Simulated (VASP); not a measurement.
The system is CdAu.

```
Cd Au
1.0
     3.09033    0.00000    0.00000
    -1.54517    2.67631    0.00000
     0.00000    0.00000    4.60128
Cd Au
1 1
Direct
  0.00000 0.00000 0.00000
  0.33333 0.66667 0.50000
```

```yaml
Program: VASP 6.6.1
Task: relaxation of cell and atoms
Functional: LDA
Potentials_or_basis: VASP PAW LDA potentials, release 64 (Cd, Au)
Cutoff: 600 eV
k_mesh: 16 × 16 × 10
Occupations: methfessel-paxton, width 0.1 eV
Spin: no spin polarisation
```

At the start: pressure -6.9 GPa; volume 19.03 Å³/atom.

Q: Where does the relaxation end?

A: Over 12 steps the energy falls by 28.4 meV/atom and the volume is 17.75 Å³/atom (-6.7 %); space group P-6m2 (No. 187, to 0.1 Å) before and after.

The path:
| step | energy change (eV) | largest force (eV/Å) | pressure (GPa) | volume (Å³) |
| --- | --- | --- | --- | --- |
| 1 | 0.0000 | 0.0000 | -6.91 | 38.06 |
| 2 | 0.0018 | 0.0000 | 9.10 | 33.71 |
| 3 | -0.0537 | 0.0000 | -0.14 | 35.78 |
| 4 | -0.0537 | 0.0000 | 0.03 | 35.73 |
| 5 | -0.0546 | 0.0000 | 0.03 | 35.68 |
| 6 | -0.0563 | 0.0000 | 0.08 | 35.54 |
| 7 | -0.0540 | 0.0000 | 0.68 | 35.23 |
| 8 | -0.0568 | 0.0000 | 0.17 | 35.45 |
| 9 | -0.0568 | 0.0000 | 0.21 | 35.44 |
| 10 | -0.0568 | 0.0000 | 0.19 | 35.44 |
| 11 | -0.0566 | 0.0000 | -0.53 | 35.63 |
| 12 | -0.0568 | 0.0000 | 0.00 | 35.49 |

Final structure:
```yaml
crystal:
  lattice:
    - [2.98946, 0.00000, 0.00000]
    - [-1.49473, 2.58895, 0.00000]
    - [0.00000, 0.00000, 4.58603]
  atoms:
    - { symbol: Cd, position: [0.00000, 0.00000, 0.00000] }
    - { symbol: Au, position: [0.33333, 0.66667, 0.50000] }
```

The LDA cell relaxation behind this (2 atoms in its input) took 20 min on one MPI rank of virtual AMD Turin. Launch command: `mpirun -np 1 vasp_std > vasp.out`. The host was shared, so the time is rough.
